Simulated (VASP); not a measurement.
Input of a VASP 6.6.1 run:

Contents of INCAR:

```
  PREC = Accurate
  ENCUT = 520
  EDIFF = 1E-6
  ISMEAR = 0
  SIGMA = 0.15
  LREAL = False
  LASPH = True
  NELM = 80
  ALGO = Fast
  ISIF = 2
  LWAVE = False
  LCHARG = True
  GGA = PS
  LVHAR = True
  NBANDS = 36
  KPAR = 4
```

KPOINTS

```
regular mesh
0
Gamma
  23 23 7
```

File POSCAR:

```
W
1.0
   -1.5771801388      1.5771801388     -1.5771801388
   -1.5771801388     -1.5771801388      1.5771801388
    0.0000000000     10.5513612421     10.5513612421
W
4
Direct
    0.0000000000      0.0000000000      0.5231676140
    0.5000000000      0.5000000000      0.0747382306
    0.0000000000      0.0000000000      0.2242146917
    0.5000000000      0.5000000000      0.3736911529
```

Potentials or basis: VASP PAW PBE potentials, release 64 (W_sv).

Run with:

```console
$ cat potpaw_PBE.64/W_sv/POTCAR > POTCAR
$ mpirun -np 4 vasp_std > vasp.out
```

(1) Estimate the largest force.

(2) Predict the band gap on the k mesh.

Answers

(1) 0.682 eV/Å.

(2) zero (bands 28 and 29 overlap by 2.06 eV).

Caveat: the cell differs from its parent crystal (the distance across one plane changed); there is no dipole correction, which matters where the two faces differ; the PAW data sets were made with another functional, which shifts forces and pressure a little; spin-orbit coupling is left out, which moves the levels of the heavy elements.

Time and hardware: the PBEsol single point behind this (4 atoms in its input) needed 18 min on 4 MPI ranks of virtual AMD Turin. The host was shared with other jobs, which can slow a run.
